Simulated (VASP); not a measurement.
Set up this calculation in VASP 6.6.1, as the native input.

```yaml
Task: single point
Functional: PBE
Potentials_or_basis: VASP PAW PBE potentials, release 64 (Ni, O)
Cutoff: 520 eV
k_mesh: 17 × 17 × 17
Occupations: fermi-dirac, width 0.03 eV
Spin: collinear spin, ferromagnetic start
Starting_moments: "[1.5, 0.0] μB"
Dipole_correction: no
Further_INCAR_settings: ALGO = Normal; EDIFF = 1e-06; NBANDS = 19
```

The structure of NiO lies in POSCAR:

```
NiO
1.0
    0.0000000000      2.1188303928      2.1188303928
    2.1188303928      0.0000000000      2.1188303928
    2.1188303928      2.1188303928      0.0000000000
Ni O
1 1
Direct
    0.0000000000      0.0000000000      0.0000000000
    0.5000000000      0.5000000000      0.5000000000
```

The input as run:

INCAR

```
SYSTEM = NiO
  PREC = Accurate
  ENCUT = 520
  EDIFF = 1E-6
  ISMEAR = -1
  SIGMA = 0.03
  LREAL = .FALSE.
  LASPH = .TRUE.
  NELM = 150
  ALGO = Normal
  ISIF = 2
  LWAVE = .FALSE.
  LCHARG = .TRUE.
  ISPIN = 2
  MAGMOM = 1.5 0
  LORBIT = 11
  LMAXMIX = 4
  GGA = PE
  LELF = .TRUE.
  LVHAR = .TRUE.
  NBANDS = 19
```

KPOINTS

```
Automatic mesh
0
G
  17 17 17
  0 0 0
```

Potentials or basis: VASP PAW PBE potentials, release 64 (Ni, O).

Run with:

```console
$ cat potpaw_PBE.64/Ni/POTCAR potpaw_PBE.64/O/POTCAR > POTCAR
$ mpirun -np 1 vasp_std > vasp.out
```

It gave:

- Pressure: -2.8 GPa
- Net moment: 1.81 μB per cell
- Site moments: Ni +1.48; O +0.28 μB
- Valence electrons inside the program's atomic spheres: Ni 8.91; O 4.96

Caveat: a cell with one magnetic atom can't hold antiferromagnetic order, which such compounds often take.

Run time: 45 s on 1 thread of Intel(R) Xeon(R) 6975P-C (Granite Rapids) (shared host), peak memory 0.21 GiB.
